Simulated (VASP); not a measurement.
TiN, 2 atoms in the cell. Symmetry: Fm-3m, No. 225, cubic system. Conventional cell: a = 4.173 Å, b = 4.173 Å, c = 4.173 Å, α = 90.00°, β = 90.00°, γ = 90.00°. Ti (site symmetry m-3m) has 6 N at 2.09 Å within 2.8 Å. Within 2.8 Å of N (site symmetry m-3m) lie 6 Ti at 2.09 Å. 

| Property | Result |
| --- | --- |
| Program | VASP 6.6.1 |
| Task | relaxation of cell and atoms |
| Functional | LDA |
| Potentials or basis | VASP PAW LDA potentials, release 64 (Ti_sv, N) |
| Cutoff | 600 eV |
| k mesh | 18 × 18 × 18 |
| Occupations | gaussian, width 0.1 eV |
| Spin | no spin polarisation |
| Dipole correction | no |
| Further INCAR settings | ALGO = Normal; EDIFF = 1e-07; IBRION = 2; EDIFFG = -0.002; NSW = 100; ISIF = 3 |

Potentials or basis: VASP PAW LDA potentials, release 64 (Ti_sv, N).

Command:

```sh
$ cat potpaw_LDA.64/Ti_sv/POTCAR potpaw_LDA.64/N/POTCAR > POTCAR
$ mpirun -np 1 vasp_std > vasp.out
```

Hardware: 1 thread of Intel Xeon 8481C, with other jobs on the host.

Task: Estimate the wall time of this run.

Result: Run time: 97 s on 1 thread of Intel Xeon 8481C, with other jobs on the host, peak memory 0.18 GiB. Counts: scf iterations 35, k points 195, ion steps 3.
